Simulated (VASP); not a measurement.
# Al16BO24 (a cell with a defect) in VASP: further runs

Al16BO24 (a cell with a defect) is run at these levels: PBE; tasks: single point.

Program: VASP 6.6.1. These are calculated values, not measurements. Logs are shortened: lines on timing, memory, paths and dates and some standing lists are left out, and cuts for length are marked.

## (1) The cell of the first run

The cell holds a defect, 41 atoms: a = 5.181 Å, b = 10.361 Å, c = 10.361 Å, α = 55.29°, β = 55.29°, γ = 55.29°.

## (2) Single point, PBE

File INCAR:

```
SYSTEM = Al16BO24
PREC = Accurate ; ENCUT = 520
EDIFF = 1E-6 ; ISMEAR = -1
SIGMA = 0.01 ; LREAL = Auto
LASPH = .True. ; NELM = 120
ALGO = Normal ; ISIF = 2
LWAVE = .False. ; LCHARG = .False.
GGA = PE ; NELECT = 194.0
NBANDS = 124 ; GGA_COMPAT = .False.
```

File KPOINTS:

```
Automatic mesh
0
Gamma
  1 1 1
  0 0 0
```

File POSCAR:

```
Al16BO24
1.0
    2.4039417600      1.3879164200      4.3742070900
   -4.8078835200      2.7758328500      8.7484141900
    0.0000000000     -5.5516656900      8.7484141900
Al O B
16 24 1
Direct
    0.5990836520      0.3344033195      0.3244917575
    0.8254317294      0.4345870268      0.4232429197
    0.2091560948      0.0809185724      0.0709092787
    0.6073039270      0.1130658155      0.1878628785
    0.6719913934      0.3347980804      0.8122271135
    0.8440937118      0.4416922985      0.9181277835
    0.1331850198      0.0837919698      0.5715611053
    0.3553718451      0.1766133092      0.6830071651
    0.6424841942      0.8108267533      0.3362050247
    0.8390806683      0.9225516883      0.4405786040
    0.1399149495      0.5945868651      0.0648036154
    0.3459115142      0.6865986084      0.1726676814
    0.6540776131      0.8315626765      0.8236870354
    0.8702100297      0.9350416273      0.9168668177
    0.1466220300      0.5783935508      0.5720495647
    0.3475838386      0.6803299812      0.6778944983
    0.4428920978     -0.0028243594      0.4051869098
    0.8672242437      0.1400351260      0.2685383007
   -0.0216625155      0.4099672062      0.2060327010
    0.8591451244      0.2168261436     -0.0096236419
    0.2232448821      0.2903441169      0.4528736267
    0.5306109349      0.4855277327      0.1163593947
    0.4682274927      0.0335643786      0.8757889977
    0.9449221739      0.1390518033      0.7667370123
    0.0705348481      0.3812689428      0.7126043878
    0.7380644832      0.2249565798      0.5240568942
    0.2277569744      0.3135875683      0.9774355340
    0.5504839525      0.4812839895      0.6201647969
    0.4234136451      0.5327657653      0.3764584505
    0.9372183396      0.6322225345      0.2709119905
    0.0429568924      0.8857932705      0.2236511894
    0.7425082071      0.7272772877      0.0303970967
    0.2417303626      0.7850006552      0.4662982770
    0.5901941591      0.9752002864      0.1192941347
    0.4508214683      0.5301708212      0.8745337653
    0.9424646880      0.6372960593      0.7718851948
    0.0609782820      0.8758488472      0.7258716546
    0.7522987906      0.7109771825      0.5365835822
    0.2528691049      0.7942523119      0.9629012516
    0.5519914120      0.9840030830      0.6264964825
    1.2052102444      0.2898727122      0.1359543832
```

Potentials or basis: VASP PAW PBE potentials, release 64 (Al, O, B).

On the command line:

```
> cat potpaw_PBE.64/Al/POTCAR potpaw_PBE.64/O/POTCAR potpaw_PBE.64/B/POTCAR > POTCAR
> mpirun -np 1 vasp_gam > vasp.out
```

OUTCAR:

```text
SYSTEM = Al16BO24
   PREC = Accurate
   ENCUT = 520
   EDIFF = 1E-6
   ISMEAR = -1
   LREAL = Auto
   LASPH = .True.
   NELM = 120
   ISIF = 2
   GGA = PE
   NELECT = 194.0

 ion  position               nearest neighbor table
   1  0.599  0.334  0.324-  21 1.77  18 1.88  22 1.90  19 1.97  29 1.98  26 2.04  41 2.51   2 2.73
                            12 2.81   8 2.86   2 3.16   6 3.28   4 3.28  10 3.32
   2  0.825  0.435  0.423-  21 1.81  28 1.86  30 1.91  29 1.95  26 2.00  19 2.04  15 2.73   1 2.73
                             7 2.82  11 2.89   9 3.11   1 3.16   5 3.24
   3  0.209  0.081  0.071-  34 1.84  23 1.85  20 1.86  18 1.94  31 2.03  27 2.06   4 2.51  41 2.60
                            14 2.68   6 2.95  10 3.02   4 3.15   8 3.25  12 3.31
   4  0.607  0.113  0.188-  20 1.76  17 1.77  41 1.95  34 1.98  18 2.14  31 2.16   3 2.51   9 2.53
                            10 2.68   5 3.12   3 3.15   7 3.21   1 3.28   6 3.31
   5  0.672  0.335  0.812-  24 1.84  28 1.89  25 1.92  35 1.96  27 1.98  20 1.99   6 2.62   8 2.74
                            41 2.75  16 2.78   4 3.12   2 3.24  14 3.27
   6  0.844  0.442  0.918-  36 1.86  22 1.87  27 1.88  35 1.91  20 1.97  25 2.03   5 2.62  15 2.77
                            11 2.82   3 2.95  13 3.21   1 3.28   4 3.31
   7  0.133  0.084  0.572-  17 1.82  26 1.87  37 1.91  21 1.95  24 1.95  40 2.07  14 2.76   8 2.76
                             2 2.82  10 2.82   8 3.17   4 3.21  16 3.28
   8  0.355  0.177  0.683-  26 1.84  25 1.85  23 1.87  40 1.92  24 1.97  21 2.30   5 2.74   7 2.76
                            13 2.76   1 2.86   7 3.17   3 3.25  15 3.27
   9  0.642  0.811  0.336-  33 1.80  30 1.80  17 1.94  34 1.96  38 1.98  31 2.08   4 2.53  16 2.73
                            10 2.75  12 2.81   2 3.11  10 3.26
  10  0.839  0.923  0.441-  33 1.81  40 1.84  17 1.92  18 1.94  31 2.03  38 2.03   4 2.68   9 2.75
                            15 2.75   7 2.82   3 3.02  13 3.16   9 3.26   1 3.32
  11  0.140  0.595  0.065-  32 1.82  35 1.89  22 1.90  19 1.93  30 1.93  39 1.98  12 2.65  41 2.65
                            14 2.72   6 2.82   2 2.89  16 3.18  12 3.25
  12  0.346  0.687  0.173-  32 1.84  29 1.89  31 1.90  39 2.01  22 2.02  30 2.02  11 2.65  13 2.80
                             1 2.81   9 2.81  11 3.25  15 3.26   3 3.31
  13  0.654  0.832  0.824-  39 1.85  36 1.86  40 1.89  37 1.95  32 1.97  23 2.00  14 2.67   8 2.76
                            16 2.78  12 2.80  10 3.16   6 3.21  14 3.21
  14  0.870  0.935  0.917-  39 1.81  34 1.88  24 1.88  23 1.91  37 1.93  32 2.08  13 2.67   3 2.68
                            11 2.72   7 2.76  13 3.21   5 3.27
  15  0.147  0.578  0.572-  38 1.81  25 1.82  29 1.84  28 1.96  33 1.99  36 2.00  16 2.70   2 2.73
                            10 2.75   6 2.77  12 3.26  16 3.26   8 3.27
  16  0.348  0.680  0.678-  38 1.84  37 1.85  35 1.88  36 1.95  28 1.98  33 2.07  15 2.70   9 2.73
                             5 2.78  13 2.78  11 3.18  15 3.26   7 3.28
  17  0.443  0.997  0.405-   4 1.77   7 1.82  10 1.92   9 1.94
  18  0.867  0.140  0.269-   1 1.88   3 1.94  10 1.94   4 2.14
  19  0.978  0.410  0.206-  41 1.36  11 1.93   1 1.97   2 2.04
  20  0.859  0.217  0.990-   4 1.76   3 1.86   6 1.97   5 1.99
  21  0.223  0.290  0.453-   1 1.77   2 1.81   7 1.95   8 2.30
  22  0.531  0.486  0.116-   6 1.87  11 1.90   1 1.90  12 2.02
  23  0.468  0.034  0.876-   3 1.85   8 1.87  14 1.91  13 2.00
  24  0.945  0.139  0.767-   5 1.84  14 1.88   7 1.95   8 1.97
  25  0.071  0.381  0.713-  15 1.82   8 1.85   5 1.92   6 2.03
  26  0.738  0.225  0.524-   8 1.84   7 1.87   2 2.00   1 2.04
  27  0.228  0.314  0.977-  41 1.46   6 1.88   5 1.98   3 2.06
  28  0.550  0.481  0.620-   2 1.86   5 1.89  15 1.96  16 1.98
  29  0.423  0.533  0.376-  15 1.84  12 1.89   2 1.95   1 1.98
  30  0.937  0.632  0.271-   9 1.80   2 1.91  11 1.93  12 2.02
  31  0.043  0.886  0.224-  12 1.90   3 2.03  10 2.03   9 2.08   4 2.16
  32  0.743  0.727  0.030-  11 1.82  12 1.84  13 1.97  14 2.08
  33  0.242  0.785  0.466-   9 1.80  10 1.81  15 1.99  16 2.07
  34  0.590  0.975  0.119-   3 1.84  14 1.88   9 1.96   4 1.98
  35  0.451  0.530  0.875-  16 1.88  11 1.89   6 1.91   5 1.96
  36  0.942  0.637  0.772-   6 1.86  13 1.86  16 1.95  15 2.00
  37  0.061  0.876  0.726-  16 1.85   7 1.91  14 1.93  13 1.95
  38  0.752  0.711  0.537-  15 1.81  16 1.84   9 1.98  10 2.03
  39  0.253  0.794  0.963-  14 1.81  13 1.85  11 1.98  12 2.01
  40  0.552  0.984  0.626-  10 1.84  13 1.89   8 1.92   7 2.07
  41  0.205  0.290  0.136-  19 1.36  27 1.46   4 1.95   1 2.51   3 2.60  11 2.65   5 2.75

  LATTYP: Found a base centered monoclinic cell.
 ALAT       =    14.1357249055
 B/A-ratio  =     0.6802457681
 C/A-ratio  =     0.3664920511
 COS(beta)  =    -0.1016821385

  Lattice vectors:

 A1 = (   7.2118252800,  -1.3879164300,  -4.3742071000)
 A2 = (   2.4039417600,   6.9395821100,  -4.3742071000)
[... 47 lines left out ...]
   NGXF,Y,Z  is equivalent  to a cutoff of  25.67, 25.67, 25.67 a.u.
 SYSTEM =  Al16BO24
   PREC   = accura    normal or accurate (medium, high low for compatibility)
   ISTART =      0    job   : 0-new  1-cont  2-samecut
   ICHARG =      2    charge: 1-file 2-atom 10-const
   ISPIN  =      1    spin polarized calculation?
   LNONCOLLINEAR =      F non collinear calculations
   LSORBIT =      F    spin-orbit coupling
   LASPH  =      T    aspherical Exc in radial PAW
   ENCUT  =  520.0 eV  38.22 Ry    6.18 a.u.   9.63 19.27 19.27*2*pi/ulx,y,z
   NELM   =    120;   NELMIN=  2; NELMDL= -5     # of ELM steps
   EDIFF  = 0.1E-05   stopping-criterion for ELM
   LREAL  =      T    real-space projection
   EDIFFG = 0.1E-04   stopping-criterion for IOM
   NSW    =      0    number of steps for IOM
   IBRION =     -1    ionic relax: 0-MD 1-quasi-New 2-CG
   NFREE  =      0    steps in history (QN), initial steepest desc. (CG)
   ISIF   =      2    stress and relaxation
   ISYM   =      2    0-nonsym 1-usesym 2-fastsym
   POTIM  = 0.5000    time-step for ionic-motion
   TEBEG  =    0.0;   TEEND  =   0.0 temperature during run
   PSTRESS=    0.0 pullay stress
   NELECT =     194.0000    total number of electrons
   NUPDOWN=      -1.0000    fix difference up-down
   EMIN   =  10.00;   EMAX   =-10.00  energy-range for DOS
   EFERMI =   0.00;   METHOD = LEGACY
   ISMEAR =    -1;   SIGMA  =   0.01  broadening in eV -4-tet -1-fermi 0-gaus
   EFERMI_NEDOS =   21; number of points for ismear=-14 and -15
   IALGO  =     38    algorithm
   IMIX   =      4    mixing-type and parameters
     AMIX     =   0.40;   BMIX     =  1.00
     AMIX_MAG =   1.60;   BMIX_MAG =  1.00
  volume/ion in A,a.u.               =       8.54        57.65
  Fermi-wavevector in a.u.,A,eV,Ry     =   1.344444  2.540631 24.592943  1.807530
  Thomas-Fermi vector in A             =   2.472437
   LORBIT       =      0    0 simple, 1 ext, 2 COOP (PROOUT), +10 PAW based schemes
   GGA     = PE    functional components
   LHFCALC =     F    Hartree Fock is set to
   AEXX    =    0.0000 exact exchange contribution
   IVDW    =     0    specifies the selected vdW correction
   LEPSILON=     F    determine dielectric tensor
   LRPA    =     F    only Hartree local field effects (RPA)
 non-spin polarized calculation
  energy-cutoff  :      520.00
  volume of cell :      350.27
 maximum number of plane-waves:      4692
 NGX is ok and might be reduce to    40

 number of electron     194.0000002 magnetization

 Free energy of the ion-electron system (eV)
  ---------------------------------------------------
  ext. energy  EPLUGINS =         0.00000000
  ---------------------------------------------------
  free energy    TOTEN  =      -307.28835378 eV

  energy without entropy =     -307.28835378  energy(sigma->0) =     -307.28835378

 E-fermi :   8.3281     XC(G=0): -11.5928

 val. band max:        8.0888794851   @ k =   0.0000   0.0000   0.0000
 cond. band min:      11.9508414777   @ k =   0.0000   0.0000   0.0000
 fundamental gap:      3.8619619925
 Fermi energy:         8.3280659834

 k-point     1 :       0.0000    0.0000    0.0000
  band No.  band energies     occupation
      1     -13.5901      2.00000
      2     -12.7933      2.00000
      3     -12.5868      2.00000
      4     -12.1144      2.00000
      5     -12.0205      2.00000
      6     -11.8974      2.00000
[... 101 lines left out ...]
    108      15.6249      0.00000
    109      15.6851      0.00000
 [bands above 109 left out]

------------------------ aborting loop because EDIFF is reached ----------------------------------------

  FORCE on cell =-STRESS in cart. coord.  units (eV):
  Direction    XX          YY          ZZ          XY          YZ          ZX
  --------------------------------------------------------------------------------------
  -------------------------------------------------------------------------------------
  Total       16.7540169     17.6762128     -4.6914637     -2.6130478      5.3322898      4.3601381
  in kB       76.6357994     80.8540847    -21.4595746    -11.9525371     24.3908249     19.9440334
  external PRESSURE =      45.3434365 kB  Pullay stress =       0.0000000 kB

 VOLUME and BASIS-vectors are now :
 -----------------------------------------------------------------------------
  energy-cutoff  :      520.00
  volume of cell :      350.27
      direct lattice vectors                 reciprocal lattice vectors
     2.403941760  1.387916420  4.374207090     0.207991728  0.120084080  0.076204287
    -4.807883520  2.775832850  8.748414190    -0.103995864  0.060042040  0.038102144
     0.000000000 -5.551665690  8.748414190    -0.000000000 -0.120084080  0.038102144

 POSITION                                       TOTAL-FORCE (eV/Angst)
 -----------------------------------------------------------------------------------
     -0.16761     -0.04174      8.38480         0.024648     -0.011623      0.020956
     -0.10515      0.00227     11.11526         0.010464      0.003494      0.030376
      0.11375      0.12124      2.24314         0.004752     -0.005273     -0.050929
      0.91632      0.11379      5.28912        -0.105790     -0.046486     -0.140664
      0.00576     -2.64720     12.97408         0.013175     -0.006424     -0.054359
     -0.09445     -2.69954     15.58851         0.056882      0.001101      0.013214
[... 33 lines left out ...]
     -3.40402      0.01945     16.50384         0.004818      0.019274     -0.018867
     -0.90036      0.33468      4.62294         0.024972      0.112071      0.050973
 -----------------------------------------------------------------------------------
    total drift:                                0.004008     -0.003776      0.002522

  FREE ENERGIE OF THE ION-ELECTRON SYSTEM (eV)
  ---------------------------------------------------
  free  energy   TOTEN  =      -307.2883537828 eV

  energy  without entropy=     -307.2883537828  energy(sigma->0) =     -307.28835378
```

Wall time 4.4 min (1 thread of Intel Xeon 8481C, shared host); peak memory 0.54 GiB.

Results:

```
Free energy   : -307.2884 eV
Largest force : 0.221 eV/Å
```

Forces on the atoms (eV/Å):
```
Al   0.025 -0.012  0.021
Al   0.010  0.003  0.030
Al   0.005 -0.005 -0.051
Al  -0.106 -0.046 -0.141
Al   0.013 -0.006 -0.054
Al   0.057  0.001  0.013
Al   0.012  0.006  0.001
Al  -0.004 -0.003  0.015
Al  -0.011  0.006  0.025
Al  -0.004  0.021  0.030
Al  -0.024 -0.001  0.049
Al   0.015 -0.003  0.043
Al  -0.003 -0.004 -0.027
Al   0.000 -0.010 -0.008
Al  -0.005 -0.018 -0.013
Al  -0.001  0.001  0.002
O   -0.030  0.025  0.004
O    0.019  0.009  0.047
O   -0.063 -0.043  0.110
O   -0.048 -0.016 -0.008
O    0.005  0.002  0.026
O    0.025 -0.014  0.046
O    0.014 -0.011 -0.042
O    0.017 -0.004 -0.001
O   -0.034 -0.012 -0.021
O    0.012  0.007  0.019
O    0.060  0.104 -0.185
O   -0.003 -0.005  0.004
O    0.017 -0.004  0.009
O    0.009 -0.006  0.028
O    0.008 -0.003  0.006
O    0.004 -0.019  0.025
O    0.006  0.012  0.000
O   -0.019 -0.010  0.007
O   -0.028 -0.055 -0.019
O    0.011 -0.021 -0.016
O    0.014  0.003 -0.013
O   -0.013 -0.006  0.005
O    0.005  0.008  0.002
O    0.005  0.019 -0.019
B    0.025  0.112  0.051
```

Levels at points of the mesh, in eV from the Fermi level:
```tsv
k point	band 95	band 96	band 97	band 98	band 99	band 100
(0.00, 0.00, 0.00)	-2.37	-2.26	-0.24	3.62	3.85	6.05
```

Caveat: the k points lie up to 1.22 Å⁻¹ apart, too coarse for converged energies, forces and pressures; the cell carries a net charge on a neutralising background, which shifts energy and pressure; the cell is charged against a uniform background, so pressure and absolute levels hang on convention.

## (3) Single point, PBE

File INCAR:

```
PREC     = Accurate       # precision mode
ENCUT    = 520            # plane-wave cutoff, eV
EDIFF    = 1E-6           # SCF threshold, eV
ISMEAR   = -1             # smearing method
SIGMA    = 0.01           # smearing width, eV
LREAL    = Auto         
LASPH    = T              # aspherical terms in the spheres
NELM     = 120            # most SCF steps
ALGO     = Normal         # electronic algorithm
ISIF     = 2              # what is computed and relaxed
LWAVE    = F              # write WAVECAR
LCHARG   = T              # write CHGCAR
GGA      = PE             # functional
LELF     = T              # ELF
LVHAR    = T            
NELECT   = 194.0        
NBANDS   = 124            # bands
GGA_COMPAT= F
```

File KPOINTS:

```
Automatic mesh
0
Gamma
  1 1 1
```

File POSCAR:

```
Al16BO24
1.0
    2.4039417600      1.3879164200      4.3742070900
   -4.8078835200      2.7758328500      8.7484141900
    0.0000000000     -5.5516656900      8.7484141900
Al O B
16 24 1
Direct
    0.6774779678      0.3246596078      0.3234898678
    0.8114343726      0.4587066148      0.4226608932
    0.1672434672      0.0770427473      0.0720547247
    0.4388082675      0.1544156625      0.1637280267
    0.6549016718      0.3289820710      0.8155042606
    0.8669450657      0.4212135004      0.9180787979
    0.1493052004      0.0737630196      0.5677640060
    0.3613983742      0.1709510308      0.6879440222
    0.6415296825      0.8239407168      0.3316596120
    0.8551365603      0.9335173095      0.4226758631
    0.1339170955      0.6034074840      0.0527533660
    0.3320118727      0.6899537378      0.1821345226
    0.6527359197      0.8249638576      0.8213447876
    0.8594148443      0.9415798479      0.9123766684
    0.1325363180      0.5802417172      0.5750779189
    0.3505801142      0.6775122906      0.6764839562
    0.4539183947      0.0039315396      0.3904132942
    0.9583724292      0.1351787125      0.2687608414
   -0.0014454134      0.4220793415      0.2249661018
    0.8232042239      0.2023761613     -0.0026806268
    0.2587518651      0.2984189214      0.4160938602
    0.5354318972      0.4526572011      0.1286650693
    0.4635834327      0.0247475990      0.8760625239
    0.9590567286      0.1391176632      0.7529201494
    0.0670738982      0.3758283114      0.7125948784
    0.7429344591      0.2250843155      0.5270116277
    0.2598818835      0.2889504096      0.9620808728
    0.5481674214      0.4822418318      0.6211112981
    0.4226635141      0.5313669646      0.3790621814
    0.9432049759      0.6444845880      0.2678333400
    0.0560492460      0.8822485207      0.2250222121
    0.7335002239      0.7168657071      0.0306651000
    0.2455631240      0.7836771488      0.4666741497
    0.5745594027      0.9734920412      0.1165130706
    0.4489865552      0.5255939582      0.8760258738
    0.9408241510      0.6285816728      0.7753526931
    0.0571285131      0.8725959356      0.7254037417
    0.7466825964      0.7134737064      0.5367595879
    0.2464020021      0.7915894898      0.9598541756
    0.5563463391      0.9859284606      0.6171500625
    1.3325420992      0.3230299970      0.2407897759
```

Potentials or basis: VASP PAW PBE potentials, release 64 (Al, O, B).

On the command line:

```
> cat potpaw_PBE.64/Al/POTCAR potpaw_PBE.64/O/POTCAR potpaw_PBE.64/B/POTCAR > POTCAR
> mpirun -np 1 vasp_gam > vasp.out
```

It took 5 min on 1 thread of Intel Xeon 8481C, shared host; peak memory 0.51 GiB.

It converged, with:

```yaml
Free_energy: -307.2061 eV
Largest_force: 0.101 eV/Å
```

Forces in eV/Å, atoms in the order of the input:
```
Al  -0.005  0.015  0.012
Al  -0.010 -0.016  0.015
Al   0.010 -0.002 -0.015
Al  -0.010 -0.003 -0.007
Al   0.006  0.004 -0.008
Al  -0.004  0.003  0.016
Al  -0.007 -0.004 -0.006
Al  -0.005 -0.003  0.007
Al  -0.010  0.008 -0.011
Al   0.006 -0.005  0.007
Al  -0.009  0.006 -0.018
Al   0.006  0.007  0.002
Al  -0.006 -0.006 -0.005
Al  -0.003 -0.004  0.010
Al   0.004  0.000 -0.008
Al  -0.004  0.003  0.010
O   -0.011 -0.002  0.007
O   -0.001  0.002  0.001
O   -0.057 -0.016 -0.054
O    0.003  0.004  0.005
O    0.002 -0.055  0.042
O   -0.002  0.020  0.018
O   -0.006  0.003  0.001
O   -0.003 -0.001  0.004
O    0.005  0.001  0.000
O    0.006  0.002  0.005
O    0.001 -0.003  0.001
O    0.001 -0.009  0.003
O   -0.002 -0.002 -0.005
O    0.010  0.000 -0.010
O   -0.002  0.002  0.000
O    0.001  0.002  0.003
O    0.001  0.001  0.000
O    0.004  0.000  0.003
O   -0.003  0.001  0.003
O    0.000 -0.004  0.000
O    0.000  0.004  0.000
O   -0.001  0.000 -0.002
O    0.001  0.007  0.005
O    0.005  0.000 -0.003
B    0.090  0.040 -0.026
```

Levels at points of the mesh, in eV from the Fermi level:
| k point | band 95 | band 96 | band 97 | band 98 | band 99 | band 100 |
| --- | --- | --- | --- | --- | --- | --- |
| (0.00, 0.00, 0.00) | -3.29 | -3.21 | -0.33 | 2.63 | 4.56 | 5.06 |

Caveat: the k points lie up to 1.22 Å⁻¹ apart, too coarse for converged energies, forces and pressures; the cell carries a net charge on a neutralising background, which shifts energy and pressure; the cell is charged against a uniform background, so pressure and absolute levels hang on convention.
